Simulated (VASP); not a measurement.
# InSb (Imm2) in VASP: notebook

The runs below take InSb through single point, with LDA.

Everything below comes from runs of VASP 6.6.1. Logs are shortened: lines on timing, memory, paths and dates and some standing lists are left out, and cuts for length are marked.

**1. The cell of the first run**

Symmetry: Imm2, No. 44, orthorhombic system. Conventional cell: a = 4.532 Å, b = 4.596 Å, c = 6.409 Å, α = 90.00°, β = 90.00°, γ = 90.00°. Within 3.7 Å of In (site symmetry mm2) lie 4 Sb at 2.78 to 2.80 Å. Sb (site symmetry mm2) has 4 In at 2.78 to 2.80 Å within 3.7 Å.

**2. Single point, LDA**

INCAR

```
PREC = Accurate
ENCUT = 500
EDIFF = 1E-6
ISMEAR = 0
SIGMA = 0.1
LREAL = False
LASPH = True
NELM = 120
ALGO = Normal
ISIF = 2
LWAVE = False
LCHARG = False
GGA = CA
NBANDS = 26
GGA_COMPAT = False
```

KPOINTS

```
Automatic mesh
0
Gamma
  4 4 4
```

POSCAR

```
InSb
1.0
    4.5321696610      0.0000000000      0.0000000000
    0.0000000000      6.4094558015      0.0000000000
    0.0000000000      0.0000000000      4.5958972947
In Sb
2 2
Direct
    0.0000000000      0.0000000000      0.0000000000
    0.5000000000      0.5000000000      0.5000000000
    0.0000000000      0.2500000000      0.5000000000
    0.5000000000      0.7500000000      0.0000000000
```

Potentials or basis: VASP PAW LDA potentials, release 64 (In_d, Sb).

On the command line:

```sh
cat potpaw_LDA.64/In_d/POTCAR potpaw_LDA.64/Sb/POTCAR > POTCAR
mpirun -np 1 vasp_std > vasp.out
```

OUTCAR:

```text
PREC = Accurate
   ENCUT = 500
   EDIFF = 1E-6
   ISMEAR = 0
   LREAL = False
   LASPH = True
   NELM = 120
   ISIF = 2
   GGA = CA

 ion  position               nearest neighbor table
   1  0.000  0.000  0.000-   4 2.78   4 2.78   3 2.80   3 2.80
   2  0.500  0.500  0.500-   3 2.78   3 2.78   4 2.80   4 2.80
   3  0.000  0.250  0.500-   2 2.78   2 2.78   1 2.80   1 2.80
   4  0.500  0.750  0.000-   1 2.78   1 2.78   2 2.80   2 2.80

  LATTYP: Found a simple orthorhombic cell.
 ALAT       =     4.5321696610
 B/A-ratio  =     1.0140611757
 C/A-ratio  =     1.4142135624

  Lattice vectors:

 A1 = (  -4.5321696610,   0.0000000000,   0.0000000000)
 A2 = (   0.0000000000,   0.0000000000,   4.5958972947)
 A3 = (   0.0000000000,   6.4094558015,   0.0000000000)

Analysis of symmetry for initial positions (statically):
=====================================================================
 Subroutine PRICEL returns following result:

  LATTYP: Found a body centered orthorhombic cell.
 ALAT       =     4.5321696610
 B/A-ratio  =     1.0140611757
 C/A-ratio  =     1.4142135624

  Lattice vectors:

 A1 = (   2.2660848305,   3.2047279007,   2.2979486474)
 A2 = (  -2.2660848305,   3.2047279007,  -2.2979486474)
 A3 = (  -2.2660848305,  -3.2047279007,   2.2979486473)

   2 primitive cells build up your supercell.

 Routine SETGRP: Setting up the symmetry group for a
 simple orthorhombic supercell.

 Subroutine GETGRP returns: Found  4 space group operations
 (whereof  4 operations were pure point group operations)
 out of a pool of  8 trial point group operations.

The static configuration has the point symmetry C_2v.

Analysis of symmetry for dynamics (positions and initial velocities):
=====================================================================
 Subroutine PRICEL returns following result:

  LATTYP: Found a body centered orthorhombic cell.
 ALAT       =     4.5321696610
 B/A-ratio  =     1.0140611757
 C/A-ratio  =     1.4142135624

  Lattice vectors:

 A1 = (   2.2660848305,   3.2047279007,   2.2979486474)
 A2 = (  -2.2660848305,   3.2047279007,  -2.2979486474)
 A3 = (  -2.2660848305,  -3.2047279007,   2.2979486473)

   2 primitive cells build up your supercell.

 Routine SETGRP: Setting up the symmetry group for a
 simple orthorhombic supercell.

 Subroutine GETGRP returns: Found  4 space group operations
 (whereof  4 operations were pure point group operations)
 out of a pool of  8 trial point group operations.

The dynamic configuration has the point symmetry C_2v.

 Subroutine INISYM returns: Found  4 space group operations
 (whereof  4 operations are pure point group operations),
 and found     2 'primitive' translations

----------------------------------------------------------------------------------------

                                     Primitive cell

  volume of cell :      66.7525

  direct lattice vectors                    reciprocal lattice vectors
     2.266084831  3.204727901  2.297948647    -0.000000000  0.156019486  0.217585367
    -2.266084831  3.204727901 -2.297948647    -0.220644873  0.156019486  0.000000000
    -2.266084831 -3.204727901  2.297948647    -0.220644873  0.000000000  0.217585367

  length of vectors
     4.548185282  4.548185282  4.548185282     0.267741428  0.270233677  0.309883126

  position of ions in fractional coordinates (direct lattice)
     0.000000000  0.000000000  0.000000000
     0.750000000  0.250000000  0.500000000

  ion indices of the primitive-cell ions
   primitive index   ion index
                 1           1
                 2           3

----------------------------------------------------------------------------------------

 KPOINTS: Automatic mesh

Automatic generation of k-mesh.
 Grid dimensions read from file:
 generate k-points for:    4    4    4

 Generating k-lattice:

  Cartesian coordinates                     Fractional coordinates (reciprocal lattice)
     0.055161218  0.000000000  0.000000000     0.250000000  0.000000000  0.000000000
     0.000000000  0.039004872  0.000000000     0.000000000  0.250000000  0.000000000
     0.000000000  0.000000000  0.054396342     0.000000000  0.000000000  0.250000000

  Length of vectors
     0.055161218  0.039004872  0.054396342

  Shift w.r.t. Gamma in fractional coordinates (k-lattice)
     0.000000000  0.000000000  0.000000000

 Subroutine IBZKPT returns following result:
 ===========================================

 Found     27 irreducible k-points:

 Following reciprocal coordinates:
            Coordinates               Weight
  0.000000  0.000000  0.000000      1.000000
  0.250000  0.000000  0.000000      2.000000
  0.500000  0.000000  0.000000      1.000000
  0.000000  0.250000  0.000000      2.000000
  0.250000  0.250000  0.000000      4.000000
  0.500000  0.250000  0.000000      2.000000
[... 16 lines left out ...]
  0.250000  0.250000  0.500000      4.000000
  0.500000  0.250000  0.500000      2.000000
 [... further k-points ...]
   k-points           NKPTS =     27   k-points in BZ     NKDIM =     27   number of bands    NBANDS=     26
   number of dos      NEDOS =    301   number of ions     NIONS =      4
   total plane-waves  NPLWV =  62208
   dimension x,y,z NGX =    36 NGY =   48 NGZ =   36
   dimension x,y,z NGXF=    72 NGYF=   96 NGZF=   72
   ions per type =               2   2
   NGX,Y,Z   is equivalent  to a cutoff of  13.21, 12.45, 13.02 a.u.
   NGXF,Y,Z  is equivalent  to a cutoff of  26.41, 24.90, 26.04 a.u.
 SYSTEM =  unknown system
   PREC   = accura    normal or accurate (medium, high low for compatibility)
   ISTART =      0    job   : 0-new  1-cont  2-samecut
   ICHARG =      2    charge: 1-file 2-atom 10-const
   ISPIN  =      1    spin polarized calculation?
   LNONCOLLINEAR =      F non collinear calculations
   LSORBIT =      F    spin-orbit coupling
   LASPH  =      T    aspherical Exc in radial PAW
   ENCUT  =  500.0 eV  36.75 Ry    6.06 a.u.   8.26 11.69  8.38*2*pi/ulx,y,z
   NELM   =    120;   NELMIN=  2; NELMDL= -5     # of ELM steps
   EDIFF  = 0.1E-05   stopping-criterion for ELM
   LREAL  =      F    real-space projection
   EDIFFG = 0.1E-04   stopping-criterion for IOM
   NSW    =      0    number of steps for IOM
   IBRION =     -1    ionic relax: 0-MD 1-quasi-New 2-CG
   NFREE  =      0    steps in history (QN), initial steepest desc. (CG)
   ISIF   =      2    stress and relaxation
   ISYM   =      2    0-nonsym 1-usesym 2-fastsym
   POTIM  = 0.5000    time-step for ionic-motion
   TEBEG  =    0.0;   TEEND  =   0.0 temperature during run
   PSTRESS=    0.0 pullay stress
   NELECT =      36.0000    total number of electrons
   NUPDOWN=      -1.0000    fix difference up-down
   EMIN   =  10.00;   EMAX   =-10.00  energy-range for DOS
   EFERMI =   0.00;   METHOD = LEGACY
   ISMEAR =     0;   SIGMA  =   0.10  broadening in eV -4-tet -1-fermi 0-gaus
   EFERMI_NEDOS =   21; number of points for ismear=-14 and -15
   IALGO  =     38    algorithm
   IMIX   =      4    mixing-type and parameters
     AMIX     =   0.40;   BMIX     =  1.00
     AMIX_MAG =   1.60;   BMIX_MAG =  1.00
  volume/ion in A,a.u.               =      33.38       225.23
  Fermi-wavevector in a.u.,A,eV,Ry     =   1.057653  1.998674 15.219877  1.118629
  Thomas-Fermi vector in A             =   2.192933
   LORBIT       =      0    0 simple, 1 ext, 2 COOP (PROOUT), +10 PAW based schemes
   GGA     = CA    functional components
   LHFCALC =     F    Hartree Fock is set to
   AEXX    =    0.0000 exact exchange contribution
   IVDW    =     0    specifies the selected vdW correction
   LEPSILON=     F    determine dielectric tensor
   LRPA    =     F    only Hartree local field effects (RPA)
 non-spin polarized calculation
 Gauss-broadening in eV      SIGMA  =   0.10
  energy-cutoff  :      500.00
  volume of cell :      133.51
 maximum number of plane-waves:      3417
 NGX is ok and might be reduce to    36
   NGX = 17   NGY = 23   NGZ = 17

 number of electron      36.0000011 magnetization

 Free energy of the ion-electron system (eV)
  ---------------------------------------------------
  ext. energy  EPLUGINS =         0.00000000
  ---------------------------------------------------
  free energy    TOTEN  =       -16.31658926 eV

  energy without entropy =      -16.31425621  energy(sigma->0) =      -16.31542274

 E-fermi :   5.1343     XC(G=0):  -9.0648

 val. band max:        5.1220814822   @ k =   0.0000   0.0000   0.0000
 cond. band min:       5.5060178383   @ k =   0.5000   0.5000   0.0000
 fundamental gap:      0.3839363561
 Fermi energy:         5.1343472801

 k-point     1 :       0.0000    0.0000    0.0000
  band No.  band energies     occupation
      1      -9.5951      2.00000
      2      -9.5131      2.00000
      3      -9.5068      2.00000
      4      -9.5050      2.00000
      5      -9.4656      2.00000
      6      -9.4576      2.00000
[... 18 lines left out ...]
     25      10.6493      0.00000
     26      13.2772      0.00000

 k-point     2 :       0.2500    0.0000    0.0000
  band No.  band energies     occupation
      1      -9.5843      2.00000
      2      -9.5345      2.00000
      3      -9.4992      2.00000
      4      -9.4933      2.00000
      5      -9.4750      2.00000
      6      -9.4643      2.00000
[... 18 lines left out ...]
     25      11.2769      0.00000
     26      11.4908      0.00000

 k-point     3 :       0.5000    0.0000    0.0000
  band No.  band energies     occupation
      1      -9.5658      2.00000
      2      -9.5658      2.00000
      3      -9.4822      2.00000
      4      -9.4822      2.00000
      5      -9.4814      2.00000
      6      -9.4814      2.00000
[... 572 lines left out ...]
 k-point    23 :       0.2500    0.2500    0.5000
  band No.  band energies     occupation
      1      -9.5760      2.00000
      2      -9.5760      2.00000
      3      -9.4782      2.00000
      4      -9.4782      2.00000
      5      -9.4721      2.00000
      6      -9.4721      2.00000
[... 18 lines left out ...]
     25      10.7130      0.00000
     26      10.7130      0.00000

 k-point    24 :       0.5000    0.2500    0.5000
  band No.  band energies     occupation
      1      -9.5921      2.00000
      2      -9.5921      2.00000
      3      -9.4686      2.00000
      4      -9.4686      2.00000
      5      -9.4594      2.00000
      6      -9.4594      2.00000
[... 18 lines left out ...]
     25      11.7400      0.00000
     26      11.7400      0.00000

 [... further k-points ...]

------------------------ aborting loop because EDIFF is reached ----------------------------------------

  FORCE on cell =-STRESS in cart. coord.  units (eV):
  Direction    XX          YY          ZZ          XY          YZ          ZX
  --------------------------------------------------------------------------------------
  -------------------------------------------------------------------------------------
  Total        1.1774692      0.1666540      0.0005450      0.0000000      0.0000000      0.0000000
  in kB       14.1306616      1.9999943      0.0065399      0.0000000      0.0000000      0.0000000
  external PRESSURE =       5.3790653 kB  Pullay stress =       0.0000000 kB

 VOLUME and BASIS-vectors are now :
 -----------------------------------------------------------------------------
  energy-cutoff  :      500.00
  volume of cell :      133.51
      direct lattice vectors                 reciprocal lattice vectors
     4.532169661  0.000000000  0.000000000     0.220644873  0.000000000  0.000000000
     0.000000000  6.409455802  0.000000000     0.000000000  0.156019486  0.000000000
     0.000000000  0.000000000  4.595897295     0.000000000  0.000000000  0.217585367

 POSITION                                       TOTAL-FORCE (eV/Angst)
 -----------------------------------------------------------------------------------
      0.00000      0.00000      0.00000        -0.000000      0.116780     -0.000000
      2.26608      3.20473      2.29795         0.000000      0.116780      0.000000
      0.00000      1.60236      2.29795        -0.000000     -0.116780     -0.000000
      2.26608      4.80709      0.00000        -0.000000     -0.116780     -0.000000
 -----------------------------------------------------------------------------------
    total drift:                                0.000000     -0.001050      0.000000

  FREE ENERGIE OF THE ION-ELECTRON SYSTEM (eV)
  ---------------------------------------------------
  free  energy   TOTEN  =       -16.3165892627 eV

  energy  without entropy=      -16.3142562115  energy(sigma->0) =      -16.31542274
```

It took 27 s on 1 thread of Intel Xeon 6975P-C (Granite Rapids), shared host; peak memory 0.23 GiB.

Results:

- Free energy: -16.3166 eV
- Pressure: 0.5 GPa
- Largest force: 0.117 eV/Å
- Band gap on the k mesh: 0.01 eV

Forces on the atoms (eV/Å):
```
In   0.000  0.117  0.000
In   0.000  0.117  0.000
Sb   0.000 -0.117  0.000
Sb   0.000 -0.117  0.000
```

Caveat: the smearing spreads over this small gap; semilocal functionals underestimate gaps, and a narrow one can read as zero; spin-orbit coupling is left out, which moves the levels of the heavy elements. A k mesh can miss the band edges.

**3. Single point, LDA**

This run uses another cell than the first one, of 33.28 Å³/atom.

INCAR

```
  PREC = Accurate
  ENCUT = 500
  EDIFF = 1E-6
  ISMEAR = 0
  SIGMA = 0.1
  LREAL = False
  LASPH = True
  NELM = 120
  ALGO = Normal
  ISIF = 2
  LWAVE = False
  LCHARG = False
  NBANDS = 26
  GGA_COMPAT = False
```

KPOINTS

```
regular mesh
0
Gamma
  10 8 10
```

POSCAR

```
InSb
1.0
    4.5321696610      0.0000000000      0.0000000000
    0.0000000000      6.4094558015      0.0000000000
    0.0000000000      0.0000000000      4.5822418861
In Sb
2 2
Direct
    0.0000000000      0.0009719108      0.0000000000
    0.5000000000      0.5009719108      0.5000000000
    0.0000000000      0.2490280892      0.5000000000
    0.5000000000      0.7490280892      0.0000000000
```

Potentials or basis: VASP PAW LDA potentials, release 64 (In_d, Sb).

On the command line:

```sh
cat potpaw_LDA.64/In_d/POTCAR potpaw_LDA.64/Sb/POTCAR > POTCAR
mpirun -np 1 vasp_std > vasp.out
```

Wall time 2.7 min (1 thread of Intel Xeon 6975P-C (Granite Rapids), shared host); peak memory 0.58 GiB.

The run converged. Its results:

```
Free energy            : -16.4299 eV
Pressure               : 0.5 GPa
Band gap on the k mesh : 0.01 eV
```

Stress tensor (GPa, compression positive):
```
0.73 0.00 0.00
0.00 0.56 0.00
0.00 0.00 0.09
```

Levels at points of the mesh, in eV from the valence-band top:
```tsv
k point	band 16	band 17	band 18	band 19	band 20	band 21
(0.00, 0.00, 0.00)	-0.27	-0.07	0.00	0.01	1.11	1.26
(0.50, 0.00, 0.00)	-2.86	-1.18	-1.18	1.88	1.88	4.36
(0.00, 0.50, 0.00)	-1.57	-1.47	-1.47	1.42	1.42	2.45
(0.50, 0.50, 0.00)	-1.12	-1.05	-1.05	0.39	0.39	3.71
(0.00, 0.00, 0.50)	-2.87	-1.10	-1.10	2.01	2.01	4.41
(0.50, 0.00, 0.50)	-2.36	-2.36	-2.36	1.20	1.20	1.23
(0.00, 0.50, 0.50)	-1.04	-1.04	-1.04	0.49	0.49	3.76
(0.50, 0.50, 0.50)	-2.99	-2.87	-2.87	3.53	3.53	3.92
```

Caveat: the smearing spreads over this small gap; semilocal functionals underestimate gaps, and a narrow one can read as zero; spin-orbit coupling is left out, which moves the levels of the heavy elements. A k mesh can miss the band edges.

**4. Single point, LDA**

INCAR

```
SYSTEM = InSb
  PREC = Accurate
  ENCUT = 500
  EDIFF = 1E-6
  ISMEAR = 0
  SIGMA = 0.1
  LREAL = .False.
  LASPH = .True.
  NELM = 120
  ALGO = Normal
  ISIF = 2
  LWAVE = .False.
  LCHARG = .True.
  LELF = .True.
  LVHAR = .True.
  NBANDS = 26
  GGA_COMPAT = .False.
```

KPOINTS

```
regular mesh
0
Gamma
  10 8 10
  0 0 0
```

POSCAR

```
InSb
1.0
    4.5321696610      0.0000000000      0.0000000000
    0.0000000000      6.4094558015      0.0000000000
    0.0000000000      0.0000000000      4.5958972947
In Sb
2 2
Direct
    0.0000000000      0.0000000000      0.0000000000
    0.5000000000      0.5000000000      0.5000000000
    0.0000000000      0.2500000000      0.5000000000
    0.5000000000      0.7500000000      0.0000000000
```

On the command line:

```sh
cat potpaw_LDA.64/In_d/POTCAR potpaw_LDA.64/Sb/POTCAR > POTCAR
mpirun -np 1 vasp_std > vasp.out
```

Wall time 2.5 min (1 thread of Intel Xeon 6975P-C (Granite Rapids), shared host); peak memory 0.58 GiB.

It converged, with:

```
Free energy            : -16.4281 eV
Pressure               : 0.3 GPa
Largest force          : 0.112 eV/Å
Band gap on the k mesh : 0.02 eV
```

Forces in eV/Å, atoms in the order of the input:
```
In   0.000  0.112  0.000
In   0.000  0.112  0.000
Sb   0.000 -0.112  0.000
Sb   0.000 -0.112  0.000
```

Stress tensor (GPa, compression positive):
```
 0.98  0.00  0.00
 0.00  0.45  0.00
 0.00  0.00 -0.44
```

Levels at points of the mesh, in eV from the valence-band top:
```tsv
k point	band 16	band 17	band 18	band 19	band 20	band 21
(0.00, 0.00, 0.00)	-0.27	-0.03	0.00	0.02	1.13	1.26
(0.50, 0.00, 0.00)	-2.83	-1.15	-1.15	1.89	1.89	4.37
(0.00, 0.50, 0.00)	-1.55	-1.46	-1.46	1.44	1.44	2.46
(0.50, 0.50, 0.00)	-1.09	-1.05	-1.05	0.41	0.41	3.68
(0.00, 0.00, 0.50)	-2.84	-1.10	-1.10	2.01	2.01	4.42
(0.50, 0.00, 0.50)	-2.33	-2.33	-2.33	1.23	1.23	1.25
(0.00, 0.50, 0.50)	-1.04	-1.00	-1.00	0.49	0.49	3.76
(0.50, 0.50, 0.50)	-2.97	-2.84	-2.84	3.54	3.54	3.94
```

Caveat: the smearing spreads over this small gap; semilocal functionals underestimate gaps, and a narrow one can read as zero; spin-orbit coupling is left out, which moves the levels of the heavy elements. A k mesh can miss the band edges.

**5. The runs side by side**

```csv
cell,k mesh,gap on the mesh (eV),pressure (GPa),largest force (eV/Å)
"a = 4.532, b = 6.409, c = 4.596 Å, 4 atoms, atomic positions A",4 × 4 × 4,0.01,0.5,0.12
"a = 4.532, b = 6.409, c = 4.582 Å, 4 atoms, atomic positions B",10 × 8 × 10,0.01,0.5,-
"a = 4.532, b = 6.409, c = 4.596 Å, 4 atoms, atomic positions A",10 × 8 × 10,0.02,0.3,0.11
```

Alike in all rows: task single point; level LDA; potentials or basis VASP PAW LDA potentials, release 64 (In_d, Sb); no spin polarisation; cutoff (eV) 500; smearing gaussian 0.1 eV.

Caveats: the smearing spreads over this small gap; semilocal functionals underestimate gaps, and a narrow one can read as zero; spin-orbit coupling is left out, which moves the levels of the heavy elements.

Total energies depend on the potentials used, so only differences within one code and one set of settings carry meaning.

The gap in the log of VASP goes by the Fermi energy; the results here count the filled bands.